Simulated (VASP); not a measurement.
# I (P1) in VASP: single point with LDA

Aim: the single point of I with LDA.

Program: VASP 6.6.1. These are calculated values, not measurements. Logs are shortened: lines on timing, memory, paths and dates and some standing lists are left out, and cuts for length are marked.

## Step 1: The cell of the first run

The typed cell holds 8 atoms: a = 9.822 Å, b = 9.635 Å, c = 6.932 Å, α = 70.58°, β = 67.69°, γ = 41.73°.

## Step 2: Single point, LDA

Input file INCAR:

```
SYSTEM = I
ALGO = Normal
EDIFF = 1E-6
ENCUT = 400
GGA = CA
GGA_COMPAT = .FALSE.
ISIF = 2
ISMEAR = 1
LASPH = .TRUE.
LCHARG = .FALSE.
LREAL = .FALSE.
LWAVE = .FALSE.
NBANDS = 38
NELM = 120
PREC = Accurate
SIGMA = 0.05
```

Input file KPOINTS:

```
k-points
0
G
  1 1 1
  0 0 0
```

Input file POSCAR:

```
I
1.0
    0.0000000000      5.0846520000      8.4038620000
    4.7120410000      0.0000000000      8.4038620000
    4.7120410000      5.0846520000      0.0000000000
I
8
Direct
    0.0096790072     -0.0058623096     -0.0064835083
   -0.0035095993      0.0107999379      0.4873442845
    0.0079271428      0.4976967002     -0.0033533784
    0.0007233838      0.5051760467      0.5056133331
    0.5083001383     -0.0209609840      0.0060778368
    0.5024255618     -0.0071325644      0.5045420733
    0.4897047986      0.5080418327     -0.0018881299
    0.4938173352      0.5047498712      0.5057869642
```

Potentials or basis: VASP PAW LDA potentials, release 64 (I).

Command:

```bash
$ cat potpaw_LDA.64/I/POTCAR > POTCAR
$ mpirun -np 1 vasp_gam > vasp.out
```

OUTCAR:

```text
SYSTEM = I
   EDIFF = 1E-6
   ENCUT = 400
   GGA = CA
   ISIF = 2
   ISMEAR = 1
   LASPH = .TRUE.
   LREAL = .FALSE.
   NELM = 120
   PREC = Accurate

 ion  position               nearest neighbor table
   1  0.010  0.994  0.994-   7 3.35   2 3.43   2 3.51
   2  0.996  0.011  0.487-   1 3.43   8 3.45   8 3.49   1 3.51
   3  0.008  0.498  0.997-   5 3.40   4 3.41   4 3.53   5 3.54
   4  0.001  0.505  0.506-   3 3.41   6 3.42   6 3.51   3 3.53
   5  0.508  0.979  0.006-   3 3.40   6 3.46   6 3.48   3 3.54
   6  0.502  0.993  0.505-   4 3.42   5 3.46   5 3.48   4 3.51
   7  0.490  0.508  0.998-   1 3.35   8 3.41   8 3.52
   8  0.494  0.505  0.506-   7 3.41   2 3.45   2 3.49   7 3.52

  LATTYP: Found a face centered orthorhombic cell.
 ALAT       =     9.4240820000
 B/A-ratio  =     1.0790763493
 C/A-ratio  =     1.7834866038

  Lattice vectors:

 A1 = (   0.0000000000,   5.0846520000,   8.4038620000)
 A2 = (   4.7120410000,   0.0000000000,   8.4038620000)
 A3 = (   4.7120410000,   5.0846520000,   0.0000000000)

Analysis of symmetry for initial positions (statically):
=====================================================================
 Subroutine PRICEL returns:
 Original cell was already a primitive cell.

 Routine SETGRP: Setting up the symmetry group for a
 face centered orthorhombic supercell.

 Subroutine GETGRP returns: Found  1 space group operations
 (whereof  1 operations were pure point group operations)
 out of a pool of  8 trial point group operations.

The static configuration has the point symmetry C_1 .

Analysis of symmetry for dynamics (positions and initial velocities):
=====================================================================
 Subroutine PRICEL returns:
 Original cell was already a primitive cell.

 Routine SETGRP: Setting up the symmetry group for a
 face centered orthorhombic supercell.

 Subroutine GETGRP returns: Found  1 space group operations
 (whereof  1 operations were pure point group operations)
 out of a pool of  8 trial point group operations.

The dynamic configuration has the point symmetry C_1 .

 Subroutine INISYM returns: Found  1 space group operations
 (whereof  1 operations are pure point group operations),
 and found     1 'primitive' translations

----------------------------------------------------------------------------------------

                                     Primitive cell

  volume of cell :     402.6978

  direct lattice vectors                    reciprocal lattice vectors
     0.000000000  5.084652000  8.403862000    -0.106111131  0.098335147  0.059496455
     4.712041000  0.000000000  8.403862000     0.106111131 -0.098335147  0.059496455
     4.712041000  5.084652000  0.000000000     0.106111131  0.098335147 -0.059496455

  length of vectors
     9.822351168  9.634740624  6.932316809     0.156426345  0.156426345  0.156426345

  position of ions in fractional coordinates (direct lattice)
     0.009679007  0.994137690  0.993516492
     0.996490401  0.010799938  0.487344284
     0.007927143  0.497696700  0.996646622
     0.000723384  0.505176047  0.505613333
     0.508300138  0.979039016  0.006077837
     0.502425562  0.992867436  0.504542073
     0.489704799  0.508041833  0.998111870
     0.493817335  0.504749871  0.505786964

  ion indices of the primitive-cell ions
   primitive index   ion index
                 1           1
                 2           2
                 3           3
                 4           4
                 5           5
                 6           6
                 7           7
                 8           8

----------------------------------------------------------------------------------------

 KPOINTS: k-points

Automatic generation of k-mesh.
 Grid dimensions read from file:
 generate k-points for:    1    1    1

 Generating k-lattice:

  Cartesian coordinates                     Fractional coordinates (reciprocal lattice)
    -0.106111131  0.098335147  0.059496455     1.000000000  0.000000000  0.000000000
     0.106111131 -0.098335147  0.059496455     0.000000000  1.000000000 -0.000000000
     0.106111131  0.098335147 -0.059496455    -0.000000000 -0.000000000  1.000000000

  Length of vectors
     0.156426345  0.156426345  0.156426345

  Shift w.r.t. Gamma in fractional coordinates (k-lattice)
     0.000000000  0.000000000  0.000000000

 Subroutine IBZKPT returns following result:
 ===========================================

 Found      1 irreducible k-points:

 Following reciprocal coordinates:
            Coordinates               Weight
  0.000000  0.000000  0.000000      1.000000
   k-points           NKPTS =      1   k-points in BZ     NKDIM =      1   number of bands    NBANDS=     38
   number of dos      NEDOS =    301   number of ions     NIONS =      8
   total plane-waves  NPLWV = 196608
   dimension x,y,z NGX =    64 NGY =   64 NGZ =   48
   dimension x,y,z NGXF=   128 NGYF=  128 NGZF=   96
   ions per type =               8
   NGX,Y,Z   is equivalent  to a cutoff of  10.83, 11.04, 11.51 a.u.
   NGXF,Y,Z  is equivalent  to a cutoff of  21.66, 22.09, 23.02 a.u.
 SYSTEM =  I
   PREC   = accura    normal or accurate (medium, high low for compatibility)
   ISTART =      0    job   : 0-new  1-cont  2-samecut
   ICHARG =      2    charge: 1-file 2-atom 10-const
   ISPIN  =      1    spin polarized calculation?
   LNONCOLLINEAR =      F non collinear calculations
   LSORBIT =      F    spin-orbit coupling
   LASPH  =      T    aspherical Exc in radial PAW
   ENCUT  =  400.0 eV  29.40 Ry    5.42 a.u.  16.02 15.71 11.30*2*pi/ulx,y,z
   NELM   =    120;   NELMIN=  2; NELMDL= -5     # of ELM steps
   EDIFF  = 0.1E-05   stopping-criterion for ELM
   LREAL  =      F    real-space projection
   EDIFFG = 0.1E-04   stopping-criterion for IOM
   NSW    =      0    number of steps for IOM
   IBRION =     -1    ionic relax: 0-MD 1-quasi-New 2-CG
   NFREE  =      0    steps in history (QN), initial steepest desc. (CG)
   ISIF   =      2    stress and relaxation
   ISYM   =      2    0-nonsym 1-usesym 2-fastsym
   POTIM  = 0.5000    time-step for ionic-motion
   TEBEG  =    0.0;   TEEND  =   0.0 temperature during run
   PSTRESS=    0.0 pullay stress
   NELECT =      56.0000    total number of electrons
   NUPDOWN=      -1.0000    fix difference up-down
   EMIN   =  10.00;   EMAX   =-10.00  energy-range for DOS
   EFERMI =   0.00;   METHOD = LEGACY
   ISMEAR =     1;   SIGMA  =   0.05  broadening in eV -4-tet -1-fermi 0-gaus
   EFERMI_NEDOS =   21; number of points for ismear=-14 and -15
   IALGO  =     38    algorithm
   IMIX   =      4    mixing-type and parameters
     AMIX     =   0.40;   BMIX     =  1.00
     AMIX_MAG =   1.60;   BMIX_MAG =  1.00
  volume/ion in A,a.u.               =      50.34       339.69
  Fermi-wavevector in a.u.,A,eV,Ry     =   0.848160  1.602790  9.787696  0.719375
  Thomas-Fermi vector in A             =   1.963780
   LORBIT       =      0    0 simple, 1 ext, 2 COOP (PROOUT), +10 PAW based schemes
   GGA     = CA    functional components
   LHFCALC =     F    Hartree Fock is set to
   AEXX    =    0.0000 exact exchange contribution
   IVDW    =     0    specifies the selected vdW correction
   LEPSILON=     F    determine dielectric tensor
   LRPA    =     F    only Hartree local field effects (RPA)
 non-spin polarized calculation
 Methfessel and Paxton  Order N= 1 SIGMA  =   0.05
  energy-cutoff  :      400.00
  volume of cell :      402.70
 maximum number of plane-waves:      3663
   NGX = 33   NGY = 31   NGZ = 23

 number of electron      55.9999998 magnetization

 Free energy of the ion-electron system (eV)
  ---------------------------------------------------
  ext. energy  EPLUGINS =         0.00000000
  ---------------------------------------------------
  free energy    TOTEN  =        -9.86551186 eV

  energy without entropy =       -9.86841647  energy(sigma->0) =       -9.86648006

 E-fermi :   1.9224     XC(G=0):  -7.6736

 val. band max:        1.8803177987   @ k =   0.0000   0.0000   0.0000
 cond. band min:       2.2835882492   @ k =   0.0000   0.0000   0.0000
 fundamental gap:      0.4032704505
 Fermi energy:         1.9224068767

 k-point     1 :       0.0000    0.0000    0.0000
  band No.  band energies     occupation
      1     -11.5278      2.00000
      2     -11.3918      2.00000
      3     -10.6251      2.00000
      4     -10.6239      2.00000
      5     -10.6212      2.00000
      6     -10.6179      2.00000
[... 30 lines left out ...]
     37       6.4545      0.00000
     38       6.4549      0.00000

------------------------ aborting loop because EDIFF is reached ----------------------------------------

  FORCE on cell =-STRESS in cart. coord.  units (eV):
  Direction    XX          YY          ZZ          XY          YZ          ZX
  --------------------------------------------------------------------------------------
  -------------------------------------------------------------------------------------
  Total        3.2233787     -8.7447746      1.0584709      0.0182278     -0.0106276     -0.0065242
  in kB       12.8245670    -34.7920484      4.2112430      0.0725214     -0.0422830     -0.0259571
  external PRESSURE =      -5.9187461 kB  Pullay stress =       0.0000000 kB

 VOLUME and BASIS-vectors are now :
 -----------------------------------------------------------------------------
  energy-cutoff  :      400.00
  volume of cell :      402.70
      direct lattice vectors                 reciprocal lattice vectors
     0.000000000  5.084652000  8.403862000    -0.106111131  0.098335147  0.059496455
     4.712041000  0.000000000  8.403862000     0.106111131 -0.098335147  0.059496455
     4.712041000  5.084652000  0.000000000     0.106111131  0.098335147 -0.059496455

 POSITION                                       TOTAL-FORCE (eV/Angst)
 -----------------------------------------------------------------------------------
      9.36591      5.10090      8.43594         0.120670      0.222567      0.042010
      2.34728      7.54478      8.46513         0.055678     -0.150111      0.089867
      7.04141      5.10791      4.24919         0.023679     -0.120614      0.098985
      4.76288      2.57455      4.25151        -0.130647      0.083164      0.130838
      4.64191      2.61543     12.49939         0.158828      0.056258     -0.180615
      7.05585      5.12008     12.56624        -0.058922      0.017339     -0.073624
      7.09706      7.56503      8.38493        -0.005544     -0.284033     -0.062680
      4.76169      5.08264      8.39182        -0.163741      0.175430     -0.044781
 -----------------------------------------------------------------------------------
    total drift:                                0.000224      0.000099     -0.000320

  FREE ENERGIE OF THE ION-ELECTRON SYSTEM (eV)
  ---------------------------------------------------
  free  energy   TOTEN  =        -9.8655118562 eV

  energy  without entropy=       -9.8684164707  energy(sigma->0) =       -9.86648006
```

It took 14 s on 1 thread of AMD EPYC 7R13 (Zen 3), shared host; peak memory 0.28 GiB.

Results:

```yaml
Free_energy: -9.8655 eV
Pressure: -0.6 GPa
Largest_force: 0.291 eV/Å
```

Forces on the atoms (eV/Å):
```
I    0.121  0.223  0.042
I    0.056 -0.150  0.090
I    0.024 -0.121  0.099
I   -0.131  0.083  0.131
I    0.159  0.056 -0.181
I   -0.059  0.017 -0.074
I   -0.006 -0.284 -0.063
I   -0.164  0.175 -0.045
```

Stress tensor (GPa, compression positive):
```
 1.28  0.01  0.00
 0.01 -3.48  0.00
 0.00  0.00  0.42
```

Levels at points of the mesh, in eV from the Fermi level:
| k point | band 25 | band 26 | band 27 | band 28 | band 29 | band 30 | band 31 | band 32 |
| --- | --- | --- | --- | --- | --- | --- | --- | --- |
| (0.00, 0.00, 0.00) | -0.40 | -0.27 | -0.16 | -0.04 | 0.36 | 0.37 | 0.37 | 0.38 |

Caveat: the k points lie up to 0.98 Å⁻¹ apart, too coarse for converged energies, forces and pressures; spin-orbit coupling is left out, which moves the levels of the heavy elements.
